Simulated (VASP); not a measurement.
# Be3Cl (Im-3m) in VASP: single point with PBE

Aim: the single point of Be3Cl with PBE.

Program: VASP 6.6.1. These are calculated values, not measurements. Logs are shortened: lines on timing, memory, paths and dates and some standing lists are left out, and cuts for length are marked.

**1. The cell of the first run**

It takes space group Im-3m (No. 229, cubic). Conventional cell: a = 4.765 Å, b = 4.765 Å, c = 4.765 Å, α = 90.00°, β = 90.00°, γ = 90.00°. Be (site symmetry 4/mmm) has 4 Be at 2.38 Å and 2 Cl at 2.38 Å within 3.1 Å. Within 3.1 Å of Cl (site symmetry m-3m) lie 6 Be at 2.38 Å.

The cell was generated, and may not be a known phase.

**2. Single point, PBE**

File INCAR:

```
PREC = Accurate
ENCUT = 600
EDIFF = 1E-6
ISMEAR = 0
SIGMA = 0.2
LREAL = False
LASPH = True
NELM = 120
ALGO = Normal
ISIF = 2
LWAVE = False
LCHARG = False
GGA = PE
NBANDS = 14
GGA_COMPAT = False
```

File KPOINTS:

```
regular mesh
0
Gamma
  6 6 6
```

File POSCAR:

```
Be3Cl
1.0
   -2.3824793700      2.3824793700      2.3824793700
    2.3824793700     -2.3824793700      2.3824793700
    2.3824793700      2.3824793700     -2.3824793700
Be Cl
3 1
Direct
    0.0000000000      0.5000000000      0.5000000000
    0.5000000000      0.0000000000      0.5000000000
    0.5000000000      0.5000000000      0.0000000000
    0.0000000000      0.0000000000      0.0000000000
```

Potentials or basis: VASP PAW PBE potentials, release 64 (Be, Cl).

The run is started by

```
cat potpaw_PBE.64/Be/POTCAR potpaw_PBE.64/Cl/POTCAR > POTCAR
mpirun -np 1 vasp_std > vasp.out
```

OUTCAR:

```text
PREC = Accurate
   ENCUT = 600
   EDIFF = 1E-6
   ISMEAR = 0
   LREAL = False
   LASPH = True
   NELM = 120
   ISIF = 2
   GGA = PE

 ion  position               nearest neighbor table
   1  0.000  0.500  0.500-   2 2.38   3 2.38   4 2.38   4 2.38   3 2.38   2 2.38
   2  0.500  0.000  0.500-   1 2.38   3 2.38   4 2.38   3 2.38   4 2.38   1 2.38
   3  0.500  0.500  0.000-   1 2.38   2 2.38   4 2.38   2 2.38   1 2.38   4 2.38
   4  0.000  0.000  0.000-   1 2.38   2 2.38   3 2.38   1 2.38   2 2.38   3 2.38

  LATTYP: Found a body centered cubic cell.
 ALAT       =     4.7649587400

  Lattice vectors:

 A1 = (  -2.3824793700,   2.3824793700,   2.3824793700)
 A2 = (   2.3824793700,  -2.3824793700,   2.3824793700)
 A3 = (   2.3824793700,   2.3824793700,  -2.3824793700)

Analysis of symmetry for initial positions (statically):
=====================================================================
 Subroutine PRICEL returns:
 Original cell was already a primitive cell.

 Routine SETGRP: Setting up the symmetry group for a
 body centered cubic supercell.

 Subroutine GETGRP returns: Found 48 space group operations
 (whereof 48 operations were pure point group operations)
 out of a pool of 48 trial point group operations.

The static configuration has the point symmetry O_h .

Analysis of symmetry for dynamics (positions and initial velocities):
=====================================================================
 Subroutine PRICEL returns:
 Original cell was already a primitive cell.

 Routine SETGRP: Setting up the symmetry group for a
 body centered cubic supercell.

 Subroutine GETGRP returns: Found 48 space group operations
 (whereof 48 operations were pure point group operations)
 out of a pool of 48 trial point group operations.

The dynamic configuration has the point symmetry O_h .

 Subroutine INISYM returns: Found 48 space group operations
 (whereof 48 operations are pure point group operations),
 and found     1 'primitive' translations

----------------------------------------------------------------------------------------

                                     Primitive cell

  volume of cell :      54.0938

  direct lattice vectors                    reciprocal lattice vectors
    -2.382479370  2.382479370  2.382479370     0.000000000  0.209865406  0.209865406
     2.382479370 -2.382479370  2.382479370     0.209865406  0.000000000  0.209865406
     2.382479370  2.382479370 -2.382479370     0.209865406  0.209865406  0.000000000
[... 92 lines left out ...]
   EMIN   =  10.00;   EMAX   =-10.00  energy-range for DOS
   EFERMI =   0.00;   METHOD = LEGACY
   ISMEAR =     0;   SIGMA  =   0.20  broadening in eV -4-tet -1-fermi 0-gaus
   EFERMI_NEDOS =   21; number of points for ismear=-14 and -15
   IALGO  =     38    algorithm
   IMIX   =      4    mixing-type and parameters
     AMIX     =   0.40;   BMIX     =  1.00
     AMIX_MAG =   1.60;   BMIX_MAG =  1.00
  volume/ion in A,a.u.               =      13.52        91.26
  Fermi-wavevector in a.u.,A,eV,Ry     =   1.017826  1.923412 14.095220  1.035969
  Thomas-Fermi vector in A             =   2.151249
   LORBIT       =      0    0 simple, 1 ext, 2 COOP (PROOUT), +10 PAW based schemes
   GGA     = PE    functional components
   LHFCALC =     F    Hartree Fock is set to
   AEXX    =    0.0000 exact exchange contribution
   IVDW    =     0    specifies the selected vdW correction
   LEPSILON=     F    determine dielectric tensor
   LRPA    =     F    only Hartree local field effects (RPA)
 non-spin polarized calculation
 Gauss-broadening in eV      SIGMA  =   0.20
  energy-cutoff  :      600.00
  volume of cell :       54.09
 maximum number of plane-waves:      1865
 NGX is ok and might be reduce to    36

 number of electron      12.9999999 magnetization

 Free energy of the ion-electron system (eV)
  ---------------------------------------------------
  ext. energy  EPLUGINS =         0.00000000
  ---------------------------------------------------
  free energy    TOTEN  =        -9.27886386 eV

  energy without entropy =       -9.21715110  energy(sigma->0) =       -9.24800748

 E-fermi :   4.3449     XC(G=0):  -9.6092

 val. band max:        4.2602512792   @ k =   0.5000   0.5000   0.1667
 cond. band min:       4.3928074318   @ k =   0.3333   0.1667  -0.0000
 fundamental gap:      0.1325561526
 Fermi energy:         4.3449390950

 k-point     1 :       0.0000    0.0000    0.0000
  band No.  band energies     occupation
      1     -12.8374      2.00000
      2      -0.9867      2.00000
      3      -0.9867      2.00000
      4      -0.9867      2.00000
      5      -0.1766      2.00000
      6       5.2807      0.00000
      7       5.2807      0.00000
      8       5.2807      0.00000
      9       8.7049      0.00000
     10       8.7049      0.00000
     11       9.5798      0.00000
     12       9.5798      0.00000
     13       9.5798      0.00000
     14      12.8108      0.00000
[... 241 lines left out ...]
      1     -12.3987      2.00000
      2      -2.3399      2.00000
      3      -2.3399      2.00000
      4      -2.3399      2.00000
      5       2.2501      2.00000
      6       2.2501      2.00000
      7       5.6598      0.00000
      8       5.6598      0.00000
      9       5.6598      0.00000
     10      12.8168      0.00000
     11      13.9819      0.00000
     12      14.0159      0.00000
     13      14.0261      0.00000
     14      14.0511      0.00000

------------------------ aborting loop because EDIFF is reached ----------------------------------------

  FORCE on cell =-STRESS in cart. coord.  units (eV):
  Direction    XX          YY          ZZ          XY          YZ          ZX
  --------------------------------------------------------------------------------------
  -------------------------------------------------------------------------------------
  Total        0.1242456      0.1242456      0.1242456      0.0000000      0.0000000      0.0000000
  in kB        3.6799685      3.6799685      3.6799685      0.0000000      0.0000000      0.0000000
  external PRESSURE =       3.6799685 kB  Pullay stress =       0.0000000 kB

 VOLUME and BASIS-vectors are now :
 -----------------------------------------------------------------------------
  energy-cutoff  :      600.00
  volume of cell :       54.09
      direct lattice vectors                 reciprocal lattice vectors
    -2.382479370  2.382479370  2.382479370     0.000000000  0.209865406  0.209865406
     2.382479370 -2.382479370  2.382479370     0.209865406  0.000000000  0.209865406
     2.382479370  2.382479370 -2.382479370     0.209865406  0.209865406  0.000000000

 POSITION                                       TOTAL-FORCE (eV/Angst)
 -----------------------------------------------------------------------------------
      2.38248      0.00000      0.00000        -0.000000     -0.000000     -0.000000
      0.00000      2.38248      0.00000        -0.000000     -0.000000      0.000000
      0.00000      0.00000      2.38248         0.000000      0.000000      0.000000
      0.00000      0.00000      0.00000         0.000000     -0.000000     -0.000000
 -----------------------------------------------------------------------------------
    total drift:                                0.000000     -0.000000     -0.000000

  FREE ENERGIE OF THE ION-ELECTRON SYSTEM (eV)
  ---------------------------------------------------
  free  energy   TOTEN  =        -9.2788638639 eV

  energy  without entropy=       -9.2171510955  energy(sigma->0) =       -9.24800748
```

Wall time 12 s (1 thread of Intel Xeon 8481C, shared host); peak memory 0.2 GiB.

Results:

```yaml
Free_energy: -9.2789 eV
Pressure: 0.4 GPa
Band_gap_on_the_k_mesh: zero (an odd number of electrons rules out a gap without spin polarisation)
```

The gap in the log of VASP goes by the Fermi energy; the results here count the filled bands.